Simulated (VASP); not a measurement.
# MnO (Pmmm) in VASP: relaxation of cell and atoms with PBE

Aim: the relaxation of cell and atoms of MnO with PBE.

Program: VASP 6.6.1. These are calculated values, not measurements. Logs are shortened: lines on timing, memory, paths and dates and some standing lists are left out, and cuts for length are marked.

### 1 The cell of the first run

The structure is orthorhombic, space group Pmmm (No. 47). The conventional cell has a = 2.817 Å, b = 3.179 Å, c = 7.346 Å, α = 90.00°, β = 90.00°, γ = 90.00°. Mn (site symmetry mm2) has 4 O at 1.91 to 1.92 Å within 2.5 Å. Mn (site symmetry mmm) has 4 O at 1.92 Å within 2.5 Å. Within 2.5 Å of O (site symmetry mm2) lie 4 Mn at 1.91 to 1.92 Å. Within 2.5 Å of O (site symmetry mmm) lie 4 Mn at 1.92 Å.

The cell was generated, and may not be a known phase.

### 2 Relaxation of cell and atoms, PBE, collinear spin, ferromagnetic start

INCAR reads:

```
PREC = Accurate
ENCUT = 600
EDIFF = 1E-6
ISMEAR = 0
SIGMA = 0.1
LREAL = F
LASPH = T
NELM = 150
ALGO = Fast
ISIF = 3
LWAVE = F
LCHARG = F
ISPIN = 2
MAGMOM = 4 4 4 0 0 0
LORBIT = 11
LMAXMIX = 4
GGA = PE
IBRION = 2
NSW = 90
EDIFFG = -0.04
```

KPOINTS reads:

```
regular mesh
0
Gamma
  6 6 4
```

POSCAR reads:

```
MnO
1.0
    2.8166731900      0.0000000000      0.0000000000
    0.0000000000      3.1793724300      0.0000000000
    0.0000000000      0.0000000000      7.3459873500
Mn O
3 3
Direct
    0.5000000000      0.5000000000      0.1780484600
    0.5000000000      0.5000000000      0.8219515400
    0.0000000000      0.0000000000      0.5000000000
    0.5000000000      0.0000000000      0.3219515400
    0.0000000000      0.5000000000      0.0000000000
    0.5000000000      0.0000000000      0.6780484600
```

Potentials or basis: VASP PAW PBE potentials, release 64 (Mn_pv, O).

Command:

```
$ cat potpaw_PBE.64/Mn_pv/POTCAR potpaw_PBE.64/O/POTCAR > POTCAR
$ mpirun -np 1 vasp_std > vasp.out
```

OUTCAR:

```text
PREC = Accurate
   ENCUT = 600
   EDIFF = 1E-6
   ISMEAR = 0
   LREAL = F
   LASPH = T
   NELM = 150
   ISIF = 3
   ISPIN = 2
   LORBIT = 11
   GGA = PE
   IBRION = 2
   NSW = 90
   EDIFFG = -0.04

 ion  position               nearest neighbor table
   1  0.500  0.500  0.178-   4 1.91   4 1.91   5 1.92   5 1.92   2 2.62
   2  0.500  0.500  0.822-   6 1.91   6 1.91   5 1.92   5 1.92   1 2.62
   3  0.000  0.000  0.500-   4 1.92   6 1.92   4 1.92   6 1.92
   4  0.500  0.000  0.322-   1 1.91   1 1.91   3 1.92   3 1.92
   5  0.000  0.500  0.000-   1 1.92   2 1.92   1 1.92   2 1.92
   6  0.500  0.000  0.678-   2 1.91   2 1.91   3 1.92   3 1.92

  LATTYP: Found a simple orthorhombic cell.
 ALAT       =     2.8166731900
 B/A-ratio  =     1.1287686627
 C/A-ratio  =     2.6080368060

  Lattice vectors:

 A1 = (   2.8166731900,   0.0000000000,   0.0000000000)
 A2 = (   0.0000000000,   3.1793724300,   0.0000000000)
 A3 = (   0.0000000000,   0.0000000000,   7.3459873500)

Analysis of symmetry for initial positions (statically):
=====================================================================
 Subroutine PRICEL returns:
 Original cell was already a primitive cell.

 Routine SETGRP: Setting up the symmetry group for a
 simple orthorhombic supercell.

 Subroutine GETGRP returns: Found  8 space group operations
 (whereof  8 operations were pure point group operations)
 out of a pool of  8 trial point group operations.

The static configuration has the point symmetry D_2h.

Analysis of symmetry for dynamics (positions and initial velocities):
=====================================================================
 Subroutine PRICEL returns:
 Original cell was already a primitive cell.

 Routine SETGRP: Setting up the symmetry group for a
 simple orthorhombic supercell.

 Subroutine GETGRP returns: Found  8 space group operations
 (whereof  8 operations were pure point group operations)
 out of a pool of  8 trial point group operations.

The dynamic configuration has the point symmetry D_2h.

Analysis of structural, dynamic, and magnetic symmetry:
=====================================================================
 Subroutine PRICEL returns:
 Original cell was already a primitive cell.

 Routine SETGRP: Setting up the symmetry group for a
 simple orthorhombic supercell.

 Subroutine GETGRP returns: Found  8 space group operations
 (whereof  8 operations were pure point group operations)
 out of a pool of  8 trial point group operations.

The overall configuration has the point symmetry D_2h.

 Subroutine INISYM returns: Found  8 space group operations
 (whereof  8 operations are pure point group operations),
 and found     1 'primitive' translations

----------------------------------------------------------------------------------------

                                     Primitive cell

  volume of cell :      65.7852

  direct lattice vectors                    reciprocal lattice vectors
     2.816673190  0.000000000  0.000000000     0.355028764  0.000000000  0.000000000
     0.000000000  3.179372430  0.000000000     0.000000000  0.314527481  0.000000000
     0.000000000  0.000000000  7.345987350     0.000000000  0.000000000  0.136128740

  length of vectors
     2.816673190  3.179372430  7.345987350     0.355028764  0.314527481  0.136128740

  position of ions in fractional coordinates (direct lattice)
     0.500000000  0.500000000  0.178048460
     0.500000000  0.500000000  0.821951540
     0.000000000  0.000000000  0.500000000
     0.500000000  0.000000000  0.321951540
     0.000000000  0.500000000  0.000000000
     0.500000000  0.000000000  0.678048460

  ion indices of the primitive-cell ions
   primitive index   ion index
                 1           1
                 2           2
                 3           3
                 4           4
                 5           5
                 6           6

----------------------------------------------------------------------------------------

 KPOINTS: regular mesh

Automatic generation of k-mesh.
 Grid dimensions read from file:
 generate k-points for:    6    6    4

 Generating k-lattice:

  Cartesian coordinates                     Fractional coordinates (reciprocal lattice)
[... 44 lines left out ...]
   total plane-waves  NPLWV =  40320
   dimension x,y,z NGX =    24 NGY =   28 NGZ =   60
   dimension x,y,z NGXF=    48 NGYF=   56 NGZF=  120
   ions per type =               3   3
   NGX,Y,Z   is equivalent  to a cutoff of  14.17, 14.64, 13.58 a.u.
   NGXF,Y,Z  is equivalent  to a cutoff of  28.33, 29.28, 27.16 a.u.
 SYSTEM =  unknown system
   PREC   = accura    normal or accurate (medium, high low for compatibility)
   ISTART =      0    job   : 0-new  1-cont  2-samecut
   ICHARG =      2    charge: 1-file 2-atom 10-const
   ISPIN  =      2    spin polarized calculation?
   LNONCOLLINEAR =      F non collinear calculations
   LSORBIT =      F    spin-orbit coupling
   LASPH  =      T    aspherical Exc in radial PAW
   ENCUT  =  600.0 eV  44.10 Ry    6.64 a.u.   5.63  6.35 14.67*2*pi/ulx,y,z
   NELM   =    150;   NELMIN=  2; NELMDL= -5     # of ELM steps
   EDIFF  = 0.1E-05   stopping-criterion for ELM
   LREAL  =      F    real-space projection
   EDIFFG = -.4E-01   stopping-criterion for IOM
   NSW    =     90    number of steps for IOM
   IBRION =      2    ionic relax: 0-MD 1-quasi-New 2-CG
   NFREE  =      1    steps in history (QN), initial steepest desc. (CG)
   ISIF   =      3    stress and relaxation
   ISYM   =      2    0-nonsym 1-usesym 2-fastsym
   POTIM  = 0.5000    time-step for ionic-motion
   TEBEG  =    0.0;   TEEND  =   0.0 temperature during run
   PSTRESS=    0.0 pullay stress
   NELECT =      57.0000    total number of electrons
   NUPDOWN=      -1.0000    fix difference up-down
   EMIN   =  10.00;   EMAX   =-10.00  energy-range for DOS
   EFERMI =   0.00;   METHOD = LEGACY
   ISMEAR =     0;   SIGMA  =   0.10  broadening in eV -4-tet -1-fermi 0-gaus
   EFERMI_NEDOS =   21; number of points for ismear=-14 and -15
   IALGO  =     68    algorithm
   IMIX   =      4    mixing-type and parameters
     AMIX     =   0.40;   BMIX     =  1.00
     AMIX_MAG =   1.60;   BMIX_MAG =  1.00
  volume/ion in A,a.u.               =      10.96        73.99
  Fermi-wavevector in a.u.,A,eV,Ry     =   1.560716  2.949325 33.141522  2.435833
  Thomas-Fermi vector in A             =   2.663887
   LORBIT       =     11    0 simple, 1 ext, 2 COOP (PROOUT), +10 PAW based schemes
   GGA     = PE    functional components
   LHFCALC =     F    Hartree Fock is set to
   AEXX    =    0.0000 exact exchange contribution
   IVDW    =     0    specifies the selected vdW correction
   LEPSILON=     F    determine dielectric tensor
   LRPA    =     F    only Hartree local field effects (RPA)
 conjugate gradient relaxation of ions
 spin polarized calculation
 RMM-DIIS sequential band-by-band and
 Gauss-broadening in eV      SIGMA  =   0.10
  energy-cutoff  :      600.00
  volume of cell :       65.79
 maximum number of plane-waves:      2221
 NGX is ok and might be reduce to    24

--------------------------------------- Ionic step        1  -------------------------------------------

 number of electron      57.0000007 magnetization       9.7679947

 number of electron      57.0000007 magnetization      10.5083293

 Free energy of the ion-electron system (eV)
  ---------------------------------------------------
  ext. energy  EPLUGINS =         0.00000000
  ---------------------------------------------------
  free energy    TOTEN  =       -48.33795067 eV

  energy without entropy =      -48.31591891  energy(sigma->0) =      -48.32693479

------------------------ aborting loop because EDIFF is reached ----------------------------------------

  FORCE on cell =-STRESS in cart. coord.  units (eV):
  Direction    XX          YY          ZZ          XY          YZ          ZX
  --------------------------------------------------------------------------------------
  -------------------------------------------------------------------------------------
  Total        7.7215782      7.9123620      6.5167752      0.0000000      0.0000000      0.0000000
  in kB      188.0566146    192.7030946    158.7140177      0.0000000      0.0000000      0.0000000
  external PRESSURE =     179.8245756 kB  Pullay stress =       0.0000000 kB
[... 103 lines left out ...]
  FREE ENERGIE OF THE ION-ELECTRON SYSTEM (eV)
  ---------------------------------------------------
  free  energy   TOTEN  =       -49.0244430930 eV

  energy  without entropy=      -49.0107631199  energy(sigma->0) =      -49.01760311

[... ionic steps 4 to 13 ...]

--------------------------------------- Ionic step       14  -------------------------------------------

 number of electron      56.9999968 magnetization      12.5657292

------------------------ aborting loop because EDIFF is reached ----------------------------------------
[... 75 lines left out ...]
--------------------------------------- Ionic step       16  -------------------------------------------

 number of electron      56.9999964 magnetization      12.5032588

 Free energy of the ion-electron system (eV)
  ---------------------------------------------------
  ext. energy  EPLUGINS =         0.00000000
  ---------------------------------------------------
  free energy    TOTEN  =       -49.21686489 eV

  energy without entropy =      -49.20289980  energy(sigma->0) =      -49.20988235

 E-fermi :   5.2749     XC(G=0): -10.6674

 val. band max:        5.2720022067   @ k =   0.1667   0.0000   0.0000
 cond. band min:       5.2791012204   @ k =   0.1667   0.5000   0.2500
 fundamental gap:      0.0070990137
 Fermi energy:         5.2748512241

 spin component 1

 k-point     1 :       0.0000    0.0000    0.0000
  band No.  band energies     occupation
      1     -45.3147      1.00000
      2     -45.2931      1.00000
      3     -44.8807      1.00000
      4     -44.8333      1.00000
      5     -44.8305      1.00000
      6     -44.8258      1.00000
[... 1021 lines left out ...]
     39      10.9439      0.00000
     40      12.2476      0.00000

 [... further k-points ...]

 spin component 2

 k-point     1 :       0.0000    0.0000    0.0000
  band No.  band energies     occupation
      1     -41.8201      1.00000
      2     -41.8125      1.00000
      3     -41.0825      1.00000
      4     -40.4233      1.00000
      5     -40.4028      1.00000
      6     -40.3958      1.00000
[... 1056 lines left out ...]
  FREE ENERGIE OF THE ION-ELECTRON SYSTEM (eV)
  ---------------------------------------------------
  free  energy   TOTEN  =       -49.2168648932 eV

  energy  without entropy=      -49.2028997997  energy(sigma->0) =      -49.20988235

 reached required accuracy - stopping structural energy minimisation

 total charge

# of ion       s       p       d       tot
------------------------------------------
    1        0.232   6.224   4.967  11.423
    2        0.232   6.224   4.967  11.423
    3        0.307   6.287   4.974  11.568
    4        1.559   3.469   0.000   5.028
    5        1.555   3.435   0.000   4.990
    6        1.559   3.469   0.000   5.028
--------------------------------------------------
tot          5.445  29.107  14.909  49.461

 magnetization (x)

# of ion       s       p       d       tot
------------------------------------------
    1        0.031   0.044   4.083   4.158
    2        0.031   0.044   4.083   4.158
    3        0.037   0.022   3.225   3.284
    4        0.007   0.063   0.000   0.070
    5        0.017   0.161   0.000   0.178
    6        0.007   0.063   0.000   0.070
--------------------------------------------------
tot          0.131   0.398  11.391  11.920
```

Run time: 62 min. Hardware: 1 thread of Oxide Virtual Turin-like, shared host; peak memory 0.34 GiB.

What came out:

```yaml
Free_energy: -49.2169 eV
Relaxed_volume: 13.08 Å³/atom
Relaxed_cell: a = 2.944 Å, b = 3.653 Å, c = 7.301 Å, α = 90.00°, β = 90.00°, γ = 90.00°
Space_group_after_relaxing_to_0.1_Å: Pmmm (No. 47)
Energy_gained_by_relaxing: 146.5 meV/atom
Ionic_steps: 16
Pressure_after_relaxing: 0.1 GPa
Largest_force_after_relaxing: 0.028 eV/Å
Net_moment: 12.50 μB per cell
Site_moments: Mn +4.16, +3.28 (each value once); O +0.07, +0.18 (each value once) μB
Valence_electrons_inside_the_program's_atomic_spheres: Mn 11.42, 11.57 (each value once); O 5.03, 4.99 (each value once)
```

Forces on the atoms (eV/Å):
```
Mn   0.000  0.000  0.028
Mn   0.000  0.000 -0.028
Mn   0.000  0.000  0.000
O    0.000  0.000 -0.023
O    0.000  0.000  0.000
O    0.000  0.000  0.023
```

Step by step:
| step | energy change (eV) | largest force (eV/Å) | pressure (GPa) | volume (Å³) |
| --- | --- | --- | --- | --- |
| 1 | 0.0000 | 0.6440 | 17.98 | 65.79 |
| 2 | -0.6865 | 0.9669 | -1.06 | 78.21 |
| 3 | -0.6865 | 0.9698 | -0.85 | 78.05 |
| 4 | -0.8048 | 0.4853 | -1.12 | 79.05 |
| 5 | -0.8128 | 0.5465 | -1.00 | 79.36 |
| 6 | -0.8392 | 0.2500 | 0.24 | 78.55 |
| 7 | -0.8417 | 0.2804 | 0.77 | 78.22 |
| 8 | -0.8529 | 0.1201 | -0.35 | 78.77 |
| 9 | -0.8545 | 0.1951 | -0.93 | 79.06 |
| 10 | -0.8614 | 0.1442 | -0.76 | 79.03 |
| 11 | -0.8743 | 0.0649 | -0.34 | 78.92 |
| 12 | -0.8684 | 0.4000 | -0.53 | 78.59 |
| 13 | -0.8765 | 0.1547 | -0.22 | 78.81 |
| 14 | -0.8766 | 0.1417 | -0.18 | 78.83 |
| 15 | -0.8778 | 0.0953 | -0.08 | 78.71 |
| 16 | -0.8789 | 0.0277 | 0.06 | 78.51 |

Final structure:
```yaml
crystal:
  lattice:
    - [2.94352, 0.00000, 0.00000]
    - [0.00000, 3.65334, 0.00000]
    - [0.00000, 0.00000, 7.30068]
  atoms:
    - { symbol: Mn, position: [0.50000, 0.50000, 0.19700] }
    - { symbol: Mn, position: [0.50000, 0.50000, 0.80300] }
    - { symbol: Mn, position: [0.00000, 0.00000, 0.50000] }
    - { symbol: O, position: [0.50000, 0.00000, 0.32519] }
    - { symbol: O, position: [0.00000, 0.50000, 0.00000] }
    - { symbol: O, position: [0.50000, 0.00000, 0.67481] }
```

Levels at points of the mesh, in eV from the Fermi level:
Spin up:
| k point | band 32 | band 33 | band 34 | band 35 | band 36 | band 37 | band 38 | band 39 |
| --- | --- | --- | --- | --- | --- | --- | --- | --- |
| (0.00, 0.00, 0.00) | -0.36 | -0.28 | -0.21 | 0.42 | 0.47 | 1.27 | 2.61 | 4.10 |
| (0.50, 0.00, 0.00) | -0.84 | -0.62 | -0.58 | -0.57 | 1.06 | 4.30 | 4.87 | 6.10 |
| (0.00, 0.50, 0.00) | -1.36 | -1.07 | -0.38 | 0.30 | 1.48 | 2.94 | 4.44 | 4.93 |
| (0.50, 0.50, 0.00) | -1.00 | -1.00 | -0.82 | -0.52 | 0.80 | 2.56 | 6.55 | 6.80 |
| (0.00, 0.00, 0.50) | -0.84 | -0.22 | 0.11 | 0.23 | 1.39 | 1.54 | 1.55 | 4.82 |
| (0.50, 0.00, 0.50) | -1.03 | -0.94 | -0.43 | -0.23 | 1.26 | 4.20 | 4.75 | 5.66 |
| (0.00, 0.50, 0.50) | -1.18 | -1.16 | -1.16 | 0.28 | 1.48 | 2.96 | 4.13 | 5.00 |
| (0.50, 0.50, 0.50) | -1.07 | -1.06 | -0.99 | -0.63 | 0.77 | 3.53 | 4.97 | 6.93 |
Spin down:
| k point | band 20 | band 21 | band 22 | band 23 | band 24 | band 25 |
| --- | --- | --- | --- | --- | --- | --- |
| (0.00, 0.00, 0.00) | -3.83 | -3.26 | -2.34 | -0.19 | 0.67 | 1.37 |
| (0.50, 0.00, 0.00) | -4.73 | -2.94 | -0.86 | 0.31 | 1.26 | 1.49 |
| (0.00, 0.50, 0.00) | -3.92 | -3.86 | -0.14 | 0.43 | 0.76 | 0.80 |
| (0.50, 0.50, 0.00) | -4.66 | -3.38 | -0.49 | 0.07 | 0.63 | 0.91 |
| (0.00, 0.00, 0.50) | -3.86 | -3.26 | -2.03 | -0.21 | 0.49 | 1.38 |
| (0.50, 0.00, 0.50) | -4.74 | -2.95 | -0.85 | 0.54 | 1.08 | 1.34 |
| (0.00, 0.50, 0.50) | -3.92 | -3.25 | -0.13 | 0.51 | 0.76 | 0.86 |
| (0.50, 0.50, 0.50) | -4.70 | -3.25 | -0.51 | 0.14 | 0.60 | 0.72 |

Caveat: the k points lie up to 0.36 Å⁻¹ apart in the final cell; the volume moved by over 15 % at a fixed basis, so the end points are rough; semilocal functionals often make such compounds metallic where correlation or magnetic order opens a gap, which also shifts bond lengths; the run started ferromagnetic, and an antiferromagnetic order may lie lower in energy.
